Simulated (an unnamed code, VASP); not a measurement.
## One calculation of ZnO, two programs

```
Zn O
1.0
     3.18737    0.00000    0.00000
    -1.59369    2.76034    0.00000
     0.00000    0.00000    5.15279
Zn O
2 2
Cartesian
  0.0000 1.8402 0.0118
  1.5937 0.9201 2.5882
  0.0000 1.8402 1.9618
  1.5937 0.9201 4.5381
```

Alike in both runs: functional LDA; k mesh 9 × 9 × 6; occupations gaussian, width 0.02 eV; no spin polarisation.

The unnamed code relaxed the structure, and its values are those at the end. VASP's run is a single point on that final structure, the one shown.

```csv
,VASP,unnamed code
version,VASP 6.6.1,unnamed code
potentials or method,"VASP PAW LDA potentials, release 64 (Zn, O), cutoff 520 eV","scalar-relativistic, plane waves, PAW"
valence electrons in the cell,36,36
```

The unnamed code gave:

* gap on the k mesh at the Fermi level (eV): 0.79
* least direct gap on the mesh (eV): 0.79
* pressure (GPa): 0.0

Question: What did VASP give for the same quantities?

Answer: gap on the k mesh at the Fermi level (eV): 0.81; least direct gap on the mesh (eV): 0.81; pressure (GPa): 1.1.

LDA's correlation is that of Perdew and Zunger in VASP and of Perdew and Wang (1992) in the unnamed code.

How long it took:

|  | unnamed code | VASP |
| --- | --- | --- |
| wall time | 16 s | not given |
| run on | 4 threads | 1 core |
| processor | Arm Neoverse V1 | Intel Xeon 6975P-C |
| launch command | `dft run input.yaml --threads 4 --pin off --max-ram 10240MiB --backend cpu --events-out ev --progress --plain --runs-dir out` | `mpirun -np 1 vasp_std > vasp.out` |

Each run was timed once on a host shared with other jobs, which can slow it. The unnamed code's time covers its whole relaxation, of 9 steps. The unnamed code was a development build.
